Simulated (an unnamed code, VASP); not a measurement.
**One calculation of Sc4SiN, two programs**

INCAR

```
SYSTEM = Sc4SiN
PREC = Accurate
ENCUT = 600
EDIFF = 1E-6
ISMEAR = 0
SIGMA = 0.1
LREAL = .False.
LASPH = .True.
NELM = 80
ALGO = Normal
ISIF = 3
LWAVE = .False.
LCHARG = .False.
GGA = PE
IBRION = 2
NSW = 90
EDIFFG = -0.04
```

File KPOINTS:

```
Automatic mesh
0
Gamma
  4 4 4
  0 0 0
```

File POSCAR:

```
Sc4SiN
1.0
    2.5872972300     -4.4069826900      0.0000000000
    2.5872972300      4.4069826900      0.0000000000
    0.0000000000      0.0000000000      4.2301126400
Sc Si N
4 1 1
Direct
    0.6906595100      0.3093404900      0.0000000000
    0.3093404900      0.6906595100      0.0000000000
    0.5000000000      0.0000000000      0.5000000000
    0.0000000000      0.5000000000      0.5000000000
    0.5000000000      0.5000000000      0.5000000000
    0.0000000000      0.0000000000      0.0000000000
```

Input for the unnamed code:

```yaml
crystal:
  lattice:
    - [2.58729723, -4.40698269, 0.0]
    - [2.58729723, 4.40698269, 0.0]
    - [0.0, 0.0, 4.23011264]
  atoms:
    - { symbol: Sc, position: [0.69065951, 0.30934049, 0.0] }
    - { symbol: Sc, position: [0.30934049, 0.69065951, 0.0] }
    - { symbol: Sc, position: [0.5, 0.0, 0.5] }
    - { symbol: Sc, position: [0.0, 0.5, 0.5] }
    - { symbol: Si, position: [0.5, 0.5, 0.5] }
    - { symbol: "N", position: [0.0, 0.0, 0.0] }
basis:
  ecutwfc: 420
kpoints:
  mp_grid: { grid: [4, 4, 4] }
hamiltonian:
  xc: pbe
scf:
  occupations: { method: gaussian, width: 0.1 }
  lower_state_search: "off"
output:
  forces: true
  stress: true
  eigenvalues: true
relax:
  adjacent_minimum: "off"
  f_tol: 0.04
  max_steps: 70
  cell: { stress_tol: 0.4 }
```

Change from the starting cell: species swapped into the CeAlCo4 type (Cmmm, No. 65).

Alike in both runs: task relaxation of cell and atoms; functional PBE; k mesh 4 × 4 × 4; occupations gaussian, width 0.1 eV; no spin polarisation.

|  | VASP | unnamed code |
| --- | --- | --- |
| version | VASP 6.6.1 | unnamed code |
| potentials or method | VASP PAW PBE potentials, release 64 (Sc_sv, Si, N), cutoff 600 eV | scalar-relativistic, plane waves, PAW |
| valence electrons in the cell | 53 | 53 |

```csv
,VASP,unnamed code,unnamed code less VASP
"gap on the k mesh at the Fermi level, each at its own relaxed structure (eV)",none,none,-
relaxed volume (Å³/atom),22.84,22.98,+0.143
relaxed length of the cell vector where the two differ most in proportion (Å),5.031,4.787,-0.2438
```

A gap of «none» marks a metal or a gap that the smearing closes.

The k mesh is coarse, so the values compare programs but aren't converged. Noted on VASP's run: the volume moved by over 15 %.

How long it took:

|  | unnamed code | VASP |
| --- | --- | --- |
| wall time | 86 s | not given |
| run on | 1 thread | 1 core |
| processor | Intel Xeon Platinum 8488C (Sapphire Rapids) | AMD EPYC 9R45 (Zen 5) |
| launch command | `dft run input.yaml --threads 1 --pin off --max-ram 2560MiB --backend cpu --events-out ev --progress --plain --runs-dir out` | `mpirun -np 1 vasp_std > vasp.out` |

Each time is that of a single run on a shared host, so it is rough. The unnamed code's time covers its whole relaxation, of 21 steps. The unnamed code was a development build. These times show the scale of the cost.
